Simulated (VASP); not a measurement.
# Pb3O2 (P-3m1) in VASP: notebook, part 2 of 2

VASP 6.6.1. Earlier steps stand in the parts before.

## 4. Single point, PBE

This run uses another cell than the first one, of 20.96 Å³/atom.

INCAR

```
SYSTEM = Pb3O2
PREC = Accurate ; ENCUT = 520
EDIFF = 1E-7 ; ISMEAR = 0
SIGMA = 0.1 ; LREAL = .FALSE.
LASPH = .TRUE. ; NELM = 60
ALGO = Normal ; ISIF = 2
LWAVE = .FALSE. ; LCHARG = .FALSE.
GGA = PE ; NBANDS = 35
```

KPOINTS

```
regular mesh
0
G
  12 12 4
  0 0 0
```

POSCAR

```
Pb3O2
1.0
    3.5294345216      0.0000000000      0.0000000000
   -1.7647172608      3.0565799567      0.0000000000
    0.0000000000      0.0000000000      9.7132178113
Pb O
3 2
Direct
    0.0000000000      0.0000000000      0.0000000000
    0.3333333333      0.6666666667      0.6659388025
    0.6666666667      0.3333333333      0.3340611975
    0.3333333333      0.6666666667      0.1749092363
    0.6666666667      0.3333333333      0.8250907637
```

Potentials or basis: VASP PAW PBE potentials, release 64 (Pb_d, O).

On the command line:

```bash
$ cat potpaw_PBE.64/Pb_d/POTCAR potpaw_PBE.64/O/POTCAR > POTCAR
$ mpirun -np 1 vasp_std > vasp.out
```

OUTCAR:

```text
SYSTEM = Pb3O2
   PREC = Accurate
   ENCUT = 520
   EDIFF = 1E-7
   ISMEAR = 0
   LREAL = .FALSE.
   LASPH = .TRUE.
   NELM = 60
   ISIF = 2
   GGA = PE

 ion  position               nearest neighbor table
   1  0.000  0.000  0.000-   4 2.65   5 2.65   5 2.65   4 2.65   5 2.65   4 2.65   2 3.83   3 3.83
                             2 3.83   3 3.83   3 3.83   2 3.83
   2  0.333  0.667  0.666-   5 2.56   5 2.56   5 2.56   3 3.81   3 3.81   3 3.81   1 3.83   1 3.83
                             1 3.83
   3  0.667  0.333  0.334-   4 2.56   4 2.56   4 2.56   2 3.81   2 3.81   2 3.81   1 3.83   1 3.83
                             1 3.83
   4  0.333  0.667  0.175-   3 2.56   3 2.56   3 2.56   1 2.65   1 2.65   1 2.65
   5  0.667  0.333  0.825-   2 2.56   2 2.56   2 2.56   1 2.65   1 2.65   1 2.65

  LATTYP: Found a hexagonal cell.
 ALAT       =     3.5294345216
 C/A-ratio  =     2.7520606352

  Lattice vectors:

 A1 = (   3.5294345216,   0.0000000000,   0.0000000000)
 A2 = (  -1.7647172608,   3.0565799567,   0.0000000000)
 A3 = (   0.0000000000,   0.0000000000,   9.7132178113)

Analysis of symmetry for initial positions (statically):
=====================================================================
 Subroutine PRICEL returns:
 Original cell was already a primitive cell.

 Routine SETGRP: Setting up the symmetry group for a
 hexagonal supercell.

 Subroutine GETGRP returns: Found 12 space group operations
 (whereof 12 operations were pure point group operations)
 out of a pool of 24 trial point group operations.

The static configuration has the point symmetry D_3d.

Analysis of symmetry for dynamics (positions and initial velocities):
=====================================================================
 Subroutine PRICEL returns:
 Original cell was already a primitive cell.
[... 131 lines left out ...]
   IALGO  =     38    algorithm
   IMIX   =      4    mixing-type and parameters
     AMIX     =   0.40;   BMIX     =  1.00
     AMIX_MAG =   1.60;   BMIX_MAG =  1.00
  volume/ion in A,a.u.               =      20.96       141.43
  Fermi-wavevector in a.u.,A,eV,Ry     =   1.312516  2.480296 23.438748  1.722699
  Thomas-Fermi vector in A             =   2.442903
   LORBIT       =      0    0 simple, 1 ext, 2 COOP (PROOUT), +10 PAW based schemes
   GGA     = PE    functional components
   LHFCALC =     F    Hartree Fock is set to
   AEXX    =    0.0000 exact exchange contribution
   IVDW    =     0    specifies the selected vdW correction
   LEPSILON=     F    determine dielectric tensor
   LRPA    =     F    only Hartree local field effects (RPA)
 non-spin polarized calculation
 Gauss-broadening in eV      SIGMA  =   0.10
  energy-cutoff  :      520.00
  volume of cell :      104.79
 maximum number of plane-waves:      2892
 NGX is ok and might be reduce to    28

 number of electron      54.0000000 magnetization

 Free energy of the ion-electron system (eV)
  ---------------------------------------------------
  ext. energy  EPLUGINS =         0.00000000
  ---------------------------------------------------
  free energy    TOTEN  =       -23.80203875 eV

  energy without entropy =      -23.79058232  energy(sigma->0) =      -23.79631054

 E-fermi :   7.0686     XC(G=0): -10.3657

 val. band max:        7.0433850435   @ k =   0.4167   0.0000   0.5000
 cond. band min:       7.0690413422   @ k =   0.2500   0.2500   0.2500
 fundamental gap:      0.0256562987
 Fermi energy:         7.0686340155

 k-point     1 :       0.0000    0.0000    0.0000
  band No.  band energies     occupation
      1     -11.4694      2.00000
      2     -11.2392      2.00000
      3     -10.2839      2.00000
      4     -10.2724      2.00000
      5     -10.2152      2.00000
      6     -10.2152      2.00000
[... 901 lines left out ...]
     34      12.9773      0.00000
     35      13.5769      0.00000

 [... further k-points ...]

------------------------ aborting loop because EDIFF is reached ----------------------------------------

  FORCE on cell =-STRESS in cart. coord.  units (eV):
  Direction    XX          YY          ZZ          XY          YZ          ZX
  --------------------------------------------------------------------------------------
  -------------------------------------------------------------------------------------
  Total       -0.0265818     -0.0265818     -0.0111635      0.0000000      0.0000000      0.0000000
  in kB       -0.4064343     -0.4064343     -0.1706890      0.0000000      0.0000000      0.0000000
  external PRESSURE =      -0.3278526 kB  Pullay stress =       0.0000000 kB

 VOLUME and BASIS-vectors are now :
 -----------------------------------------------------------------------------
  energy-cutoff  :      520.00
  volume of cell :      104.79
      direct lattice vectors                 reciprocal lattice vectors
     3.529434522  0.000000000  0.000000000     0.283331506  0.163581522  0.000000000
    -1.764717261  3.056579957  0.000000000     0.000000000  0.327163043  0.000000000
     0.000000000  0.000000000  9.713217811     0.000000000  0.000000000  0.102952494

 POSITION                                       TOTAL-FORCE (eV/Angst)
 -----------------------------------------------------------------------------------
      0.00000      0.00000      0.00000        -0.000000      0.000000     -0.000000
     -0.00000      2.03772      6.46841         0.000000      0.000000     -0.009025
      1.76472      1.01886      3.24481        -0.000000     -0.000000      0.009025
     -0.00000      2.03772      1.69893        -0.000000      0.000000     -0.000680
      1.76472      1.01886      8.01429         0.000000      0.000000      0.000680
 -----------------------------------------------------------------------------------
    total drift:                                0.000000      0.000000     -0.000000

  FREE ENERGIE OF THE ION-ELECTRON SYSTEM (eV)
  ---------------------------------------------------
  free  energy   TOTEN  =       -23.8020387480 eV

  energy  without entropy=      -23.7905823239  energy(sigma->0) =      -23.79631054
```

stdout:

```text
POSCAR found type information on POSCAR PbO
 POSCAR found :  2 types and       5 ions
 scaLAPACK will be used
 LDA part: xc-table for (Slater+PW92), standard interpolation
 POSCAR, INCAR and KPOINTS ok, starting setup
 FFT: planning ... GRIDC
 FFT: planning ... GRID_SOFT
 FFT: planning ... GRID
 WAVECAR not read
 entering main loop
```

Run time: 2.6 min. Hardware: 1 thread of AMD EPYC 9R45 (Zen 5), shared host; peak memory 0.32 GiB.

Results:

| Item | Value |
| --- | --- |
| Free energy | -23.8020 eV |
| Pressure | 0.0 GPa |
| Largest force | 0.009 eV/Å |
| Band gap on the k mesh | zero (bands 27 and 28 overlap by 1.66 eV) |

Forces in eV/Å, atoms in the order of the input:
```
Pb   0.000  0.000  0.000
Pb   0.000  0.000 -0.009
Pb   0.000  0.000  0.009
O    0.000  0.000 -0.001
O    0.000  0.000  0.001
```

Caveat: spin-orbit coupling is left out, which moves the levels of the heavy elements.

## 5. Relaxation of cell and atoms, PBE

This run uses another cell than the first one, of 21.05 Å³/atom.

INCAR

```
SYSTEM = Pb3O2
ALGO     = Normal         ! electronic algorithm
EDIFF    = 1E-6           ! SCF threshold, eV
EDIFFG   = -0.04          ! ionic threshold
ENCUT    = 600            ! plane-wave cutoff, eV
GGA      = PE             ! functional
IBRION   = 2              ! ionic algorithm
ISIF     = 3              ! what is computed and relaxed
ISMEAR   = 0              ! smearing method
LASPH    = .TRUE.         ! aspherical terms in the spheres
LCHARG   = .FALSE.        ! write CHGCAR
LREAL    = .FALSE.        ! projectors in reciprocal space
LWAVE    = .FALSE.        ! write WAVECAR
NELM     = 60             ! most SCF steps
NSW      = 90             ! ionic steps
PREC     = Accurate       ! precision mode
SIGMA    = 0.1            ! smearing width, eV
```

KPOINTS

```
k-points
0
G
  6 6 4
  0 0 0
```

POSCAR

```
Pb3O2
1.0
    4.2747239194      0.0000000000      0.0000000000
   -2.1373619597      3.7020195084      0.0000000000
    0.0000000000      0.0000000000      6.6507760472
Pb O
3 2
Direct
    0.0000000000      0.0000000000      0.0000000000
    0.3333333333      0.6666666667      0.6450000000
    0.6666666667      0.3333333333      0.3550000000
    0.3333333333      0.6666666667      0.2450000000
    0.6666666667      0.3333333333      0.7550000000
```

On the command line:

```bash
$ cat potpaw_PBE.64/Pb_d/POTCAR potpaw_PBE.64/O/POTCAR > POTCAR
$ mpirun -np 1 vasp_std > vasp.out
```

Wall time 12 min (1 thread of AMD EPYC 9R45 (Zen 5), shared host); peak memory 0.28 GiB.

It converged, with:

| Item | Value |
| --- | --- |
| Free energy | -23.6951 eV |
| Relaxed volume | 20.64 Å³/atom |
| Relaxed cell | a = 3.639 Å, b = 3.639 Å, c = 9.002 Å, α = 90.00°, β = 90.00°, γ = 120.00° |
| Space group after relaxing (to 0.1 Å) | P-3m1 (No. 164) |
| Energy gained by relaxing | 300.7 meV/atom |
| Ionic steps | 22 |
| Pressure after relaxing | 0.1 GPa |
| Largest force after relaxing | 0.027 eV/Å |
| Band gap on the k mesh | zero (bands 27 and 28 overlap by 1.20 eV) |

Forces on the atoms (eV/Å):
```
Pb   0.000  0.000  0.000
Pb   0.000  0.000  0.027
Pb   0.000  0.000 -0.027
O    0.000  0.000 -0.026
O    0.000  0.000  0.026
```

Stress tensor (GPa, compression positive):
```
0.02 0.00 0.00
0.00 0.02 0.00
0.00 0.00 0.25
```

The path:
```csv
step,energy change (eV),largest force (eV/Å),pressure (GPa),volume (Å³)
1,0.0000,0.7335,3.38,105.25
2,-0.1795,0.4159,-1.26,112.12
3,-0.1959,0.3272,-2.87,115.31
4,-0.3643,0.3645,-2.95,115.18
5,-0.8270,0.5227,-1.89,113.93
6,-0.8588,1.5838,6.14,107.85
7,-1.0607,0.8663,1.62,111.22
8,-1.1697,0.5221,-2.08,115.98
9,-1.1728,0.5839,-1.51,115.29
10,-1.2648,0.5428,-0.84,111.86
11,-1.3410,0.5618,0.07,107.44
12,-1.3685,0.3490,2.71,98.75
13,-1.3909,0.5540,1.07,103.19
14,-1.4689,0.1185,-1.03,103.73
15,-1.4709,0.1307,-1.35,103.83
16,-1.4793,0.2121,1.69,100.24
17,-1.4911,0.1614,0.31,101.77
18,-1.4981,0.1249,0.08,102.46
19,-1.5024,0.0816,-0.27,103.49
20,-1.5025,0.0782,-0.29,103.59
21,-1.5024,0.0328,0.50,102.82
22,-1.5033,0.0268,0.10,103.21
```

Final structure:
```cif
data_structure
_symmetry_space_group_name_H-M 'P 1'
_symmetry_Int_Tables_number 1
_cell_length_a 3.6386
_cell_length_b 3.6386
_cell_length_c 9.0016
_cell_angle_alpha 90.000
_cell_angle_beta 90.000
_cell_angle_gamma 120.000
_cell_volume 103.21
loop_
_atom_site_label
_atom_site_type_symbol
_atom_site_fract_x
_atom_site_fract_y
_atom_site_fract_z
_atom_site_occupancy
Pb1 Pb 0.00000 0.00000 0.00000 1
Pb2 Pb 0.33333 0.66667 0.65932 1
Pb3 Pb 0.66667 0.33333 0.34068 1
O1 O 0.33333 0.66667 0.18153 1
O2 O 0.66667 0.33333 0.81847 1
```

Levels at points of the mesh, in eV from the Fermi level:
| k point | band 24 | band 25 | band 26 | band 27 | band 28 | band 29 | band 30 | band 31 |
| --- | --- | --- | --- | --- | --- | --- | --- | --- |
| (0.00, 0.00, 0.00) | -3.22 | -3.08 | -2.82 | 0.57 | 0.75 | 4.83 | 4.83 | 5.05 |
| (0.50, 0.00, 0.00) | -3.87 | -3.57 | -2.26 | -1.06 | -0.63 | 1.05 | 2.65 | 2.81 |
| (0.00, 0.00, 0.50) | -3.21 | -3.21 | -1.78 | -1.36 | 3.89 | 4.20 | 4.43 | 4.43 |
| (0.50, 0.00, 0.50) | -3.77 | -3.63 | -2.31 | -2.17 | 0.31 | 1.53 | 2.29 | 3.00 |

Caveat: a cell axis changed by over 15 % at a fixed basis, so the end point is rough; spin-orbit coupling is left out, which moves the levels of the heavy elements.

## 6. Relaxation of cell and atoms, PBE

INCAR

```
ALGO = Fast
EDIFF = 1E-6
EDIFFG = -0.01
ENCUT = 600
GGA = PE
IBRION = 2
ISIF = 3
ISMEAR = 0
LASPH = True
LCHARG = False
LREAL = False
LWAVE = False
NELM = 100
NSW = 100
PREC = Accurate
SIGMA = 0.1
```

KPOINTS

```
k-points
0
Gamma
  12 12 4
```

POSCAR

```
Pb3O2
1.0
    3.5634382096      0.0000000000      0.0000000000
   -1.7817191048      3.0860280143      0.0000000000
    0.0000000000      0.0000000000      9.4743693226
Pb O
3 2
Direct
    0.0000000000      0.0000000000      0.0000000000
    0.3333333333      0.6666666667      0.6620061686
    0.6666666667      0.3333333333      0.3379938314
    0.3333333333      0.6666666667      0.1778901252
    0.6666666667      0.3333333333      0.8221098748
```

Potentials or basis: VASP PAW PBE potentials, release 64 (Pb_d, O).

On the command line:

```bash
$ cat potpaw_PBE.64/Pb_d/POTCAR potpaw_PBE.64/O/POTCAR > POTCAR
$ mpirun -np 1 vasp_std > vasp.out
```

Run time: 59 min. Hardware: 1 thread of Oxide Virtual Turin-like, shared host; peak memory 0.38 GiB.

The run converged. Its results:

| Quantity | Value |
| --- | --- |
| Free energy | -23.8043 eV |
| Relaxed volume | 20.91 Å³/atom |
| Relaxed cell | a = 3.526 Å, b = 3.526 Å, c = 9.711 Å, α = 90.00°, β = 90.00°, γ = 120.00° |
| Space group after relaxing (to 0.1 Å) | P-3m1 (No. 164) |
| Energy gained by relaxing | 1.3 meV/atom |
| Ionic steps | 17 |
| Pressure after relaxing | 0.1 GPa |
| Largest force after relaxing | 0.005 eV/Å |
| Band gap on the k mesh | zero (bands 27 and 28 overlap by 1.67 eV) |

Forces in eV/Å, atoms in the order of the input:
```
Pb   0.000  0.000  0.000
Pb   0.000  0.000 -0.005
Pb   0.000  0.000  0.005
O    0.000  0.000 -0.004
O    0.000  0.000  0.004
```

Step by step:
```tsv
step	energy change (eV)	largest force (eV/Å)	pressure (GPa)	volume (Å³)
1	0.0000	0.0288	0.10	104.19
2	-0.0014	0.0413	-0.07	104.39
3	-0.0030	0.0823	-0.43	104.87
4	-0.0038	0.0709	-0.35	104.74
5	-0.0052	0.0438	-0.04	104.32
6	-0.0054	0.0328	0.07	104.17
7	-0.0055	0.0309	0.07	104.21
8	-0.0058	0.0228	0.04	104.33
9	-0.0061	0.0224	-0.04	104.58
10	-0.0062	0.0228	-0.05	104.70
11	-0.0062	0.0238	-0.13	104.94
12	-0.0062	0.0232	-0.09	104.76
13	-0.0063	0.0266	0.10	104.57
14	-0.0063	0.0243	0.04	104.63
15	-0.0063	0.0216	0.02	104.62
16	-0.0064	0.0192	0.04	104.60
17	-0.0066	0.0049	0.06	104.55
```

Final structure:
```
CELL_PARAMETERS angstrom
3.52588 0.00000 0.00000
-1.76294 3.05350 0.00000
0.00000 0.00000 9.71068
ATOMIC_POSITIONS crystal
Pb 0.00000 0.00000 0.00000
Pb 0.33333 0.66667 0.66553
Pb 0.66667 0.33333 0.33447
O 0.33333 0.66667 0.17532
O 0.66667 0.33333 0.82468
```

Levels at points of the mesh, in eV from the Fermi level:
```tsv
k point	band 24	band 25	band 26	band 27	band 28	band 29	band 30	band 31
(0.00, 0.00, 0.00)	-2.93	-2.89	-2.89	0.59	0.61	5.79	5.79	6.11
(0.50, 0.00, 0.00)	-3.74	-3.28	-2.18	-1.56	-0.73	1.10	2.47	3.43
(0.00, 0.00, 0.50)	-2.89	-2.89	-1.52	-1.47	3.19	3.75	5.53	5.53
(0.50, 0.00, 0.50)	-3.72	-3.30	-2.23	-2.17	-0.18	1.23	2.54	3.66
```

Caveat: spin-orbit coupling is left out, which moves the levels of the heavy elements.

## 7. Overview

```tsv
task	cell	k mesh	cutoff (eV)	gap on the mesh (eV)	pressure (GPa)	relaxed volume (Å³/atom)	largest force (eV/Å)
single point	a = 3.563, b = 3.563, c = 9.474 Å, angles 90.0, 90.0, 120.0°, 5 atoms, atomic positions A	6 × 6 × 4	520	none	0.0	-	0.02
single point	a = 4.275, b = 4.275, c = 6.651 Å, angles 90.0, 90.0, 120.0°, 5 atoms, atomic positions B	6 × 6 × 4	520	none	3.4	-	0.73
single point	a = 3.529, b = 3.529, c = 9.713 Å, angles 90.0, 90.0, 120.0°, 5 atoms, atomic positions C	12 × 12 × 4	520	none	0.0	-	0.01
relaxation of cell and atoms	relaxed from a = 4.275, b = 4.275, c = 6.651 Å, angles 90.0, 90.0, 120.0°, 5 atoms, atomic positions B	6 × 6 × 4	600	none	0.1	20.64	0.03
relaxation of cell and atoms	relaxed from a = 3.563, b = 3.563, c = 9.474 Å, angles 90.0, 90.0, 120.0°, 5 atoms, atomic positions A	12 × 12 × 4	600	none	0.1	20.91	-
```

Alike in all rows: level PBE; potentials or basis VASP PAW PBE potentials, release 64 (Pb_d, O); no spin polarisation; smearing gaussian 0.1 eV.

Caveats: spin-orbit coupling is left out, which moves the levels of the heavy elements; the stress differs along the axes, from 2 to 7 GPa (at least some runs); a cell axis changed by over 15 % at a fixed basis, so the end point is rough (at least some runs).

Absolute energies hang on the potentials; compare differences alone.

The gap in the log of VASP goes by the Fermi energy; the results here count the filled bands.